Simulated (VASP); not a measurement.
Input of a VASP 6.6.1 run:

The input INCAR:

```
ALGO = Normal
EDIFF = 1E-6
ENCUT = 690
GGA = CA
GGA_COMPAT = F
ISIF = 2
ISMEAR = 0
LASPH = T
LCHARG = T
LELF = T
LREAL = F
LVHAR = T
LWAVE = F
NBANDS = 25
NELM = 120
PREC = Accurate
SIGMA = 0.05
```

File KPOINTS:

```
k-points
0
Gamma
  8 16 16
```

The input POSCAR:

```
Ni
1.0
    0.0000000000      3.5238700000      3.5238700000
    1.7619350000      0.0000000000      1.7619350000
    1.7619350000      1.7619350000      0.0000000000
Ni
2
Direct
    0.0000000000      0.0000000000      0.0000000000
    0.5000000000      0.0000000000      0.0000000000
```

Potentials or basis: VASP PAW LDA potentials, release 64 (Ni_sv_GW).

The run is started by

```sh
$ cat potpaw_LDA.64/Ni_sv_GW/POTCAR > POTCAR
$ mpirun -np 1 vasp_std > vasp.out
```

Problem. Predict the band gap on the k mesh.

Solution. Zero (bands 18 and 19 overlap by 0.82 eV).

Problem. Predict the pressure.

Solution. -19.3 GPa.

Caveat: the cell stands under tension; the run has no spin polarisation. Spin polarisation is off, so any magnetic state and its effect on volume and gap are missing.

The LDA single point behind this (2 atoms in its input) needed 2.2 min of wall time on one MPI rank of Intel Xeon Platinum 8488C (Sapphire Rapids). The host was shared with other jobs, which can slow a run.
